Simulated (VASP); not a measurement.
# AgCl (Cmcm) in VASP: a series of runs

The runs below take AgCl through electric field gradients, with PBE.

Program: VASP 6.6.1. These are calculated values, not measurements. Logs are shortened: lines on timing, memory, paths and dates and some standing lists are left out, and cuts for length are marked.

**1. The cell of the first run**

Symmetry: Cmcm, No. 63, orthorhombic system. Conventional cell: a = 3.779 Å, b = 11.224 Å, c = 3.924 Å, α = 90.00°, β = 90.00°, γ = 90.00°. Within 3.6 Å of Ag (site symmetry m2m) lie 7 Cl at 2.75 to 3.27 Å and 2 Ag at 3.04 Å. Within 4.0 Å of Cl (site symmetry m2m) lie 7 Ag at 2.75 to 3.27 Å and 10 Cl at 3.60 to 3.92 Å.

**2. Electric field gradients, PBE (equal xx and yy strain of +1 %)**

File INCAR:

```
SYSTEM = AgCl
ALGO = Normal ; EDIFF = 1E-8
ENCUT = 520 ; GGA = PE
ISIF = 2 ; ISMEAR = -1
LASPH = .TRUE. ; LCHARG = .FALSE.
LEFG = .TRUE. ; LREAL = .FALSE.
LWAVE = .FALSE. ; NBANDS = 26
NELM = 100 ; PREC = Accurate
SIGMA = 0.03
```

File KPOINTS:

```
k-points
0
G
  9 9 8
  0 0 0
```

File POSCAR:

```
AgCl
1.0
    1.8896188000     -5.6121611882      0.0000000000
    1.8896188000      5.6121611882      0.0000000000
    0.0000000000      0.0000000000      3.9240373500
Ag Cl
2 2
Direct
    0.3965554000      0.6034446000      0.7500000000
    0.6034446000      0.3965554000      0.2500000000
    0.8654487300      0.1345512700      0.2500000000
    0.1345512700      0.8654487300      0.7500000000
```

Potentials or basis: VASP PAW PBE potentials, release 64 (Ag, Cl).

Command:

```bash
cat potpaw_PBE.64/Ag/POTCAR potpaw_PBE.64/Cl/POTCAR > POTCAR
mpirun -np 1 vasp_std > vasp.out
```

OUTCAR:

```text
SYSTEM = AgCl
   EDIFF = 1E-8
   ENCUT = 520
   GGA = PE
   ISIF = 2
   ISMEAR = -1
   LASPH = .TRUE.
   LREAL = .FALSE.
   NELM = 100
   PREC = Accurate

 ion  position               nearest neighbor table
   1  0.397  0.603  0.750-   3 2.75   3 2.75   3 2.75   3 2.75   4 2.94   2 3.04   2 3.04
   2  0.603  0.397  0.250-   4 2.75   4 2.75   4 2.75   4 2.75   3 2.94   1 3.04   1 3.04
   3  0.865  0.135  0.250-   1 2.75   1 2.75   1 2.75   1 2.75   2 2.94
   4  0.135  0.865  0.750-   2 2.75   2 2.75   2 2.75   2 2.75   1 2.94

  LATTYP: Found a base centered orthorhombic cell.
 ALAT       =     3.7792376000
 B/A-ratio  =     2.9699964819
 C/A-ratio  =     1.0383145399

  Lattice vectors:

 A1 = (   1.8896188000,  -5.6121611882,   0.0000000000)
 A2 = (   1.8896188000,   5.6121611882,   0.0000000000)
 A3 = (   0.0000000000,   0.0000000000,   3.9240373500)

Analysis of symmetry for initial positions (statically):
=====================================================================
 Subroutine PRICEL returns:
 Original cell was already a primitive cell.

 Routine SETGRP: Setting up the symmetry group for a
 base centered orthorhombic supercell.

 Subroutine GETGRP returns: Found  8 space group operations
 (whereof  4 operations were pure point group operations)
 out of a pool of  8 trial point group operations.

The static configuration has the point symmetry C_2h.
 The point group associated with its full space group is D_2h.

Analysis of symmetry for dynamics (positions and initial velocities):
=====================================================================
 Subroutine PRICEL returns:
 Original cell was already a primitive cell.

 Routine SETGRP: Setting up the symmetry group for a
 base centered orthorhombic supercell.

 Subroutine GETGRP returns: Found  8 space group operations
 (whereof  4 operations were pure point group operations)
 out of a pool of  8 trial point group operations.

The dynamic configuration has the point symmetry C_2h.
 The point group associated with its full space group is D_2h.

 Subroutine INISYM returns: Found  8 space group operations
 (whereof  4 operations are pure point group operations),
 and found     1 'primitive' translations

----------------------------------------------------------------------------------------

                                     Primitive cell

  volume of cell :      83.2276

  direct lattice vectors                    reciprocal lattice vectors
     1.889618800 -5.612161188  0.000000000     0.264603633 -0.089092238  0.000000000
     1.889618800  5.612161188  0.000000000     0.264603633  0.089092238  0.000000000
     0.000000000  0.000000000  3.924037350     0.000000000  0.000000000  0.254839572

  length of vectors
     5.921740657  5.921740657  3.924037350     0.279199766  0.279199766  0.254839572

  position of ions in fractional coordinates (direct lattice)
     0.396555400  0.603444600  0.750000000
     0.603444600  0.396555400  0.250000000
     0.865448730  0.134551270  0.250000000
     0.134551270  0.865448730  0.750000000

  ion indices of the primitive-cell ions
   primitive index   ion index
                 1           1
                 2           2
                 3           3
                 4           4

----------------------------------------------------------------------------------------

 KPOINTS: k-points

Automatic generation of k-mesh.
 Grid dimensions read from file:
 generate k-points for:    9    9    8

 Generating k-lattice:

  Cartesian coordinates                     Fractional coordinates (reciprocal lattice)
     0.029400404 -0.009899138  0.000000000     0.111111111  0.000000000  0.000000000
     0.029400404  0.009899138  0.000000000     0.000000000  0.111111111  0.000000000
     0.000000000  0.000000000  0.031854947     0.000000000  0.000000000  0.125000000

  Length of vectors
     0.031022196  0.031022196  0.031854947

  Shift w.r.t. Gamma in fractional coordinates (k-lattice)
     0.000000000  0.000000000  0.000000000

 Subroutine IBZKPT returns following result:
 ===========================================

 Found    125 irreducible k-points:

 Following reciprocal coordinates:
            Coordinates               Weight
  0.000000  0.000000  0.000000      1.000000
  0.111111  0.000000  0.000000      4.000000
  0.222222  0.000000  0.000000      4.000000
  0.333333  0.000000  0.000000      4.000000
  0.444444  0.000000  0.000000      4.000000
  0.111111  0.111111  0.000000      2.000000
[... 16 lines left out ...]
 -0.333333  0.333333  0.000000      2.000000
  0.444444  0.444444  0.000000      2.000000
 [... further k-points ...]
   k-points           NKPTS =    125   k-points in BZ     NKDIM =    125   number of bands    NBANDS=     26
   number of dos      NEDOS =    301   number of ions     NIONS =      4
   total plane-waves  NPLWV =  69120
   dimension x,y,z NGX =    48 NGY =   48 NGZ =   30
   dimension x,y,z NGXF=    96 NGYF=   96 NGZF=   60
   ions per type =               2   2
   NGX,Y,Z   is equivalent  to a cutoff of  13.48, 13.48, 12.71 a.u.
   NGXF,Y,Z  is equivalent  to a cutoff of  26.95, 26.95, 25.42 a.u.
 SYSTEM =  AgCl
   PREC   = accura    normal or accurate (medium, high low for compatibility)
   ISTART =      0    job   : 0-new  1-cont  2-samecut
   ICHARG =      2    charge: 1-file 2-atom 10-const
   ISPIN  =      1    spin polarized calculation?
   LNONCOLLINEAR =      F non collinear calculations
   LSORBIT =      F    spin-orbit coupling
   LASPH  =      T    aspherical Exc in radial PAW
   ENCUT  =  520.0 eV  38.22 Ry    6.18 a.u.  11.01 11.01  7.30*2*pi/ulx,y,z
   NELM   =    100;   NELMIN=  2; NELMDL= -5     # of ELM steps
   EDIFF  = 0.1E-07   stopping-criterion for ELM
   LREAL  =      F    real-space projection
   EDIFFG = 0.1E-06   stopping-criterion for IOM
   NSW    =      0    number of steps for IOM
   IBRION =     -1    ionic relax: 0-MD 1-quasi-New 2-CG
   NFREE  =      0    steps in history (QN), initial steepest desc. (CG)
   ISIF   =      2    stress and relaxation
   ISYM   =      2    0-nonsym 1-usesym 2-fastsym
   POTIM  = 0.5000    time-step for ionic-motion
   TEBEG  =    0.0;   TEEND  =   0.0 temperature during run
   PSTRESS=    0.0 pullay stress
   NELECT =      36.0000    total number of electrons
   NUPDOWN=      -1.0000    fix difference up-down
   EMIN   =  10.00;   EMAX   =-10.00  energy-range for DOS
   EFERMI =   0.00;   METHOD = LEGACY
   ISMEAR =    -1;   SIGMA  =   0.03  broadening in eV -4-tet -1-fermi 0-gaus
   EFERMI_NEDOS =   21; number of points for ismear=-14 and -15
   IALGO  =     38    algorithm
   IMIX   =      4    mixing-type and parameters
     AMIX     =   0.40;   BMIX     =  1.00
     AMIX_MAG =   1.60;   BMIX_MAG =  1.00
  volume/ion in A,a.u.               =      20.81       140.41
  Fermi-wavevector in a.u.,A,eV,Ry     =   1.238093  2.339656 20.856012  1.532874
  Thomas-Fermi vector in A             =   2.372633
   LORBIT       =      0    0 simple, 1 ext, 2 COOP (PROOUT), +10 PAW based schemes
   GGA     = PE    functional components
[... 5 lines left out ...]
 non-spin polarized calculation
  energy-cutoff  :      520.00
  volume of cell :       83.23
 maximum number of plane-waves:      2263
 NGX is ok and might be reduce to    48

 number of electron      36.0000005 magnetization

 Free energy of the ion-electron system (eV)
  ---------------------------------------------------
  ext. energy  EPLUGINS =         0.00000000
  ---------------------------------------------------
  free energy    TOTEN  =       -10.65919640 eV

  energy without entropy =      -10.65919449  energy(sigma->0) =      -10.65919544

 E-fermi :   4.2667     XC(G=0): -10.1456

 val. band max:        3.9864145523   @ k =   0.2222   0.2222   0.0000
 cond. band min:       4.4715574196   @ k =   0.0000   0.0000   0.0000
 fundamental gap:      0.4851428673
 Fermi energy:         4.2667461359

 k-point     1 :       0.0000    0.0000    0.0000
  band No.  band energies     occupation
      1     -11.0441      2.00000
      2     -10.4748      2.00000
      3      -0.3760      2.00000
      4       0.6680      2.00000
      5       0.8328      2.00000
      6       0.9594      2.00000
[... 18 lines left out ...]
     25      14.1816      0.00000
     26      15.0581      0.00000

 k-point     2 :       0.1111    0.0000    0.0000
  band No.  band energies     occupation
      1     -11.0031      2.00000
      2     -10.4623      2.00000
      3      -0.3737      2.00000
      4       0.3593      2.00000
      5       0.4444      2.00000
      6       0.6898      2.00000
[... 18 lines left out ...]
     25      14.6758      0.00000
     26      14.8575      0.00000

 k-point     3 :       0.2222    0.0000    0.0000
  band No.  band energies     occupation
      1     -10.8932      2.00000
      2     -10.4334      2.00000
      3      -0.3686      2.00000
      4      -0.2627      2.00000
      5      -0.0223      2.00000
      6       0.0490      2.00000
[... 18 lines left out ...]
     25      14.4397      0.00000
     26      15.1654      0.00000

 k-point     4 :       0.3333    0.0000    0.0000
  band No.  band energies     occupation
      1     -10.7529      2.00000
      2     -10.4095      2.00000
      3      -0.8613      2.00000
      4      -0.6522      2.00000
      5      -0.2887      2.00000
      6      -0.2447      2.00000
[... 18 lines left out ...]
     25      13.7563      0.00000
     26      15.1521      0.00000
[... 496 lines left out ...]
      1     -10.8298      2.00000
      2     -10.6396      2.00000
      3      -0.1926      2.00000
      4       0.0912      2.00000
      5       0.6050      2.00000
      6       0.7593      2.00000
[... 18 lines left out ...]
     25      14.1879      0.00000
     26      15.4516      0.00000

 k-point    23 :      -0.3333    0.3333    0.0000
  band No.  band energies     occupation
      1     -10.9051      2.00000
      2     -10.6179      2.00000
      3      -0.2428      2.00000
      4       0.4892      2.00000
      5       0.7956      2.00000
      6       0.9750      2.00000
[... 18 lines left out ...]
     25      14.4815      0.00000
     26      14.8967      0.00000

 k-point    24 :       0.4444    0.4444    0.0000
  band No.  band energies     occupation
      1     -10.7503      2.00000
      2     -10.7196      2.00000
      3      -0.0833      2.00000
      4      -0.0373      2.00000
      5       0.6674      2.00000
      6       0.7017      2.00000
[... 18 lines left out ...]
     25      14.3576      0.00000
     26      15.3775      0.00000

 [... further k-points ...]
[... 5 lines left out ...]
  --------------------------------------------------------------------------------------
  -------------------------------------------------------------------------------------
  Total        0.1889285      0.4566727      0.2457256      0.0000000     -0.0000000      0.0000000
  in kB        3.6369767      8.7912002      4.7303524      0.0000000     -0.0000000      0.0000000
  external PRESSURE =       5.7195097 kB  Pullay stress =       0.0000000 kB

 VOLUME and BASIS-vectors are now :
 -----------------------------------------------------------------------------
  energy-cutoff  :      520.00
  volume of cell :       83.23
      direct lattice vectors                 reciprocal lattice vectors
     1.889618800 -5.612161188  0.000000000     0.264603633 -0.089092238  0.000000000
     1.889618800  5.612161188  0.000000000     0.264603633  0.089092238  0.000000000
     0.000000000  0.000000000  3.924037350     0.000000000  0.000000000  0.254839572

 POSITION                                       TOTAL-FORCE (eV/Angst)
 -----------------------------------------------------------------------------------
      1.88962      1.16110      2.94303         0.000000      0.026064     -0.000000
      1.88962     -1.16110      0.98101         0.000000     -0.026064      0.000000
      1.88962     -4.10191      0.98101         0.000000     -0.008346      0.000000
      1.88962      4.10191      2.94303         0.000000      0.008346      0.000000
 -----------------------------------------------------------------------------------
    total drift:                                0.000000     -0.000000      0.000000

  FREE ENERGIE OF THE ION-ELECTRON SYSTEM (eV)
  ---------------------------------------------------
  free  energy   TOTEN  =       -10.6591964037 eV

  energy  without entropy=      -10.6591944857  energy(sigma->0) =      -10.65919544

 Electric field gradients (V/A^2)
---------------------------------------------------------------------
 ion       V_xx      V_yy      V_zz      V_xy      V_xz      V_yz
---------------------------------------------------------------------
   1     -24.176    52.038   -27.862     0.000     0.000    -0.000
   2     -24.176    52.038   -27.862     0.000     0.000     0.000
   3      37.379   -55.944    18.565     0.000    -0.000    -0.000
   4      37.379   -55.944    18.565     0.000    -0.000    -0.000
---------------------------------------------------------------------

 Electric field gradients after diagonalization (V/A^2)
 (convention: |V_zz| > |V_xx| > |V_yy|)
----------------------------------------------------------------------
 ion       V_xx      V_yy      V_zz     asymmetry (V_yy - V_xx)/ V_zz
----------------------------------------------------------------------
   1     -27.862   -24.176    52.038       0.071
   2     -27.862   -24.176    52.038       0.071
   3      37.379    18.565   -55.944       0.336
   4      37.379    18.565   -55.944       0.336
----------------------------------------------------------------------

           NMR quadrupolar parameters

 Cq : quadrupolar parameter    Cq=e*Q*V_zz/h
 eta: asymmetry parameters     (V_yy - V_xx)/ V_zz
 Q  : nuclear electric quadrupole moment in mb (millibarn)
----------------------------------------------------------------------
 ion       Cq(MHz)       eta       Q (mb)
----------------------------------------------------------------------
   1       0.126       0.071       1.000
   2       0.126       0.071       1.000
   3      -0.135       0.336       1.000
   4      -0.135       0.336       1.000
----------------------------------------------------------------------
```

It took 5.6 min on 1 thread of Intel Xeon Platinum 8375C at 2.90GHz (Ice Lake), shared host; peak memory 0.39 GiB.

What came out:

- Free energy: -10.6592 eV
- Pressure: 0.6 GPa
- Largest force: 0.026 eV/Å
- Band gap on the k mesh: 0.49 eV (least direct gap 1.94 eV)
- Largest electric field gradient by atom: Ag +52.0; Cl -55.9 V/Å²

Forces on the atoms (eV/Å):
```
Ag   0.000  0.026  0.000
Ag   0.000 -0.026  0.000
Cl   0.000 -0.008  0.000
Cl   0.000  0.008  0.000
```

Stress tensor (GPa, compression positive):
```
0.36 0.00 0.00
0.00 0.88 0.00
0.00 0.00 0.47
```

Electric field gradients, principal values (V/Å²):
```csv
atom,least,middle,greatest (by size)
1 Ag,-24.176,-27.862,52.038
2 Ag,-24.176,-27.862,52.038
3 Cl,18.565,37.379,-55.944
4 Cl,18.565,37.379,-55.944
```

Caveat: the cell differs from its parent crystal (equal xx and yy strain of +1 %); semilocal functionals underestimate gaps, and a narrow one can read as zero; without QUAD_EFG the Cq values of the log hold for a quadrupole moment of 1 mb, not for the nuclei.

**3. Electric field gradients, PBE (equal xx and yy strain of +1 %)**

File INCAR:

```
  PREC = Accurate
  ENCUT = 520
  EDIFF = 1E-8
  ISMEAR = -1
  SIGMA = 0.03
  LREAL = F
  LASPH = T
  NELM = 100
  ALGO = Normal
  ISIF = 2
  LWAVE = F
  LCHARG = F
  GGA = PE
  LEFG = T
  NBANDS = 26
```

File KPOINTS:

```
regular mesh
0
Gamma
  9 9 8
```

POSCAR is that of step 2.

Potentials or basis: VASP PAW PBE potentials, release 64 (Ag, Cl).

Command:

```bash
cat potpaw_PBE.64/Ag/POTCAR potpaw_PBE.64/Cl/POTCAR > POTCAR
mpirun -np 1 vasp_std > vasp.out
```

OUTCAR:

```text
PREC = Accurate
   ENCUT = 520
   EDIFF = 1E-8
   ISMEAR = -1
   LREAL = F
   LASPH = T
   NELM = 100
   ISIF = 2
   GGA = PE

 ion  position               nearest neighbor table
   1  0.397  0.603  0.750-   3 2.75   3 2.75   3 2.75   3 2.75   4 2.94   2 3.04   2 3.04
   2  0.603  0.397  0.250-   4 2.75   4 2.75   4 2.75   4 2.75   3 2.94   1 3.04   1 3.04
   3  0.865  0.135  0.250-   1 2.75   1 2.75   1 2.75   1 2.75   2 2.94
   4  0.135  0.865  0.750-   2 2.75   2 2.75   2 2.75   2 2.75   1 2.94

  LATTYP: Found a base centered orthorhombic cell.
 ALAT       =     3.7792376000
 B/A-ratio  =     2.9699964819
 C/A-ratio  =     1.0383145399
[... 928 lines left out ...]
 ion       V_xx      V_yy      V_zz      V_xy      V_xz      V_yz
---------------------------------------------------------------------
   1     -24.176    52.038   -27.862     0.000     0.000    -0.000
   2     -24.176    52.038   -27.862     0.000     0.000     0.000
   3      37.379   -55.944    18.565     0.000    -0.000    -0.000
   4      37.379   -55.944    18.565     0.000    -0.000    -0.000
---------------------------------------------------------------------

 Electric field gradients after diagonalization (V/A^2)
 (convention: |V_zz| > |V_xx| > |V_yy|)
----------------------------------------------------------------------
 ion       V_xx      V_yy      V_zz     asymmetry (V_yy - V_xx)/ V_zz
----------------------------------------------------------------------
   1     -27.862   -24.176    52.038       0.071
   2     -27.862   -24.176    52.038       0.071
   3      37.379    18.565   -55.944       0.336
   4      37.379    18.565   -55.944       0.336
----------------------------------------------------------------------

           NMR quadrupolar parameters

 Cq : quadrupolar parameter    Cq=e*Q*V_zz/h
 eta: asymmetry parameters     (V_yy - V_xx)/ V_zz
 Q  : nuclear electric quadrupole moment in mb (millibarn)
----------------------------------------------------------------------
 ion       Cq(MHz)       eta       Q (mb)
----------------------------------------------------------------------
   1       0.126       0.071       1.000
   2       0.126       0.071       1.000
   3      -0.135       0.336       1.000
   4      -0.135       0.336       1.000
----------------------------------------------------------------------
```

stdout:

```text
POSCAR found type information on POSCAR AgCl
 POSCAR found :  2 types and       4 ions
 scaLAPACK will be used
 LDA part: xc-table for (Slater+PW92), standard interpolation
 POSCAR, INCAR and KPOINTS ok, starting setup
 FFT: planning ... GRIDC
 FFT: planning ... GRID_SOFT
 FFT: planning ... GRID
 WAVECAR not read
 entering main loop
ion   1

ion   2

ion   3

ion   4
```

It took 5.3 min on 1 thread of Intel Xeon Platinum 8375C at 2.90GHz (Ice Lake), shared host; peak memory 0.39 GiB.

What came out:

```yaml
Free_energy: -10.6592 eV
Pressure: 0.6 GPa
Largest_force: 0.026 eV/Å
Band_gap_on_the_k_mesh: 0.49 eV (least direct gap 1.94 eV)
Largest_electric_field_gradient_by_atom: Ag +52.0; Cl -55.9 V/Å²
```

Forces on the atoms (eV/Å):
```
Ag   0.000  0.026  0.000
Ag   0.000 -0.026  0.000
Cl   0.000 -0.008  0.000
Cl   0.000  0.008  0.000
```

Stress tensor (GPa, compression positive):
```
0.36 0.00 0.00
0.00 0.88 0.00
0.00 0.00 0.47
```

Electric field gradients, principal values (V/Å²):
| atom | least | middle | greatest (by size) |
| --- | --- | --- | --- |
| 1 Ag | -24.176 | -27.862 | 52.038 |
| 2 Ag | -24.176 | -27.862 | 52.038 |
| 3 Cl | 18.565 | 37.379 | -55.944 |
| 4 Cl | 18.565 | 37.379 | -55.944 |

Caveat: the cell differs from its parent crystal (equal xx and yy strain of +1 %); semilocal functionals underestimate gaps, and a narrow one can read as zero; without QUAD_EFG the Cq values of the log hold for a quadrupole moment of 1 mb, not for the nuclei. A k mesh can miss the band edges.

(Continued in part 2 of 2.)
